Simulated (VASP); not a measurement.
**Si3C: relaxation of cell and atoms with PBE**

Si3C:

```
Si C
1.0
     2.74344    0.00000    0.00000
     0.00000    2.74344    0.00000
     0.00000    0.00000    7.75961
Si C
3 1
Direct
  0.00000 0.00000 0.00000
  0.50000 0.50000 0.25000
  0.50000 0.50000 0.75000
  0.00000 0.00000 0.50000
```

* Program: VASP 6.6.1
* Task: relaxation of cell and atoms
* Functional: PBE
* Potentials or basis: VASP PAW PBE potentials, release 64 (Si, C)
* Cutoff: 600 eV
* k mesh: 6 × 6 × 2
* Occupations: gaussian, width 0.1 eV
* Spin: no spin polarisation
* Dipole correction: no
* Further INCAR settings: ALGO = Normal; EDIFF = 1e-06; IBRION = 2; EDIFFG = -0.04; NSW = 90; ISIF = 3

| Quantity | Value |
| --- | --- |
| Relaxed volume | 11.69 Å³/atom |
| Relaxed cell | a = 2.839 Å, b = 2.839 Å, c = 5.803 Å, α = 90.00°, β = 90.00°, γ = 90.00° |
| Space group after relaxing (to 0.1 Å) | P4/mmm (No. 123) |
| Energy gained by relaxing | 480.3 meV/atom |
| Ionic steps | 20 |
| Pressure after relaxing | -0.2 GPa |
| Largest force after relaxing | 0.025 eV/Å |

Forces in eV/Å, atoms in the order of the input:
```
Si   0.000  0.000  0.000
Si   0.000  0.000 -0.025
Si   0.000  0.000  0.025
C    0.000  0.000  0.000
```

Stress tensor (GPa, compression positive):
```
-0.29  0.00  0.00
 0.00 -0.29  0.00
 0.00  0.00  0.11
```

The path:
```csv
step,energy change (eV),largest force (eV/Å),pressure (GPa),volume (Å³)
1,0.0000,1.0343,-10.64,58.40
2,-0.6309,1.4561,-3.20,50.54
3,-0.8017,2.3113,12.13,43.68
4,-1.0835,2.1003,13.93,42.21
5,-0.9612,1.8549,41.33,37.82
6,-1.1339,1.7707,20.04,40.95
7,-1.2245,1.4376,23.69,40.08
8,-1.2329,0.6298,30.55,38.96
9,-1.6018,1.7651,18.71,41.69
10,-1.6017,1.7827,18.65,41.71
11,-1.8735,0.4503,5.14,44.52
12,-1.9033,0.2482,0.45,46.13
13,-1.9038,0.1671,0.98,45.94
14,-1.9106,0.0367,0.64,46.18
15,-1.9139,0.2092,0.21,46.44
16,-1.9139,0.2305,0.14,46.48
17,-1.9165,0.1926,-0.12,46.61
18,-1.9196,0.1012,-0.66,46.94
19,-1.9199,0.0643,-0.82,47.05
20,-1.9211,0.0249,-0.16,46.76
```

Final structure:
```
Si C
1.0
     2.83861    0.00000    0.00000
     0.00000    2.83861    0.00000
     0.00000    0.00000    5.80302
Si C
3 1
Direct
  0.00000 0.00000 0.00000
  0.50000 0.50000 0.29737
  0.50000 0.50000 0.70263
  0.00000 0.00000 0.50000
```

Levels at points of the mesh, in eV from the Fermi level:
```csv
k point,band 5,band 6,band 7,band 8,band 9,band 10
"(0.00, 0.00, 0.00)",-1.80,-1.23,-0.24,1.90,3.24,3.24
"(0.50, 0.00, 0.00)",-7.26,-6.60,0.18,1.52,4.08,4.60
"(0.50, 0.50, 0.00)",-3.86,-3.68,-3.54,-3.54,-2.69,-2.46
"(0.00, 0.00, 0.50)",-1.71,-1.71,0.15,2.24,2.24,3.73
"(0.50, 0.00, 0.50)",-3.13,-2.98,-2.87,-0.76,0.21,4.74
"(0.50, 0.50, 0.50)",-5.52,-5.35,-5.35,-4.70,-0.29,1.07
```

It took 76 s on 1 thread of Intel(R) Xeon(R) 6975P-C (Granite Rapids), with other jobs on the host, peak memory 0.19 GiB.

Caveat: the k points lie up to 0.54 Å⁻¹ apart in the final cell; the volume moved by over 15 % at a fixed basis, so the end points are rough; the highest band is partly filled, so the run has too few bands.
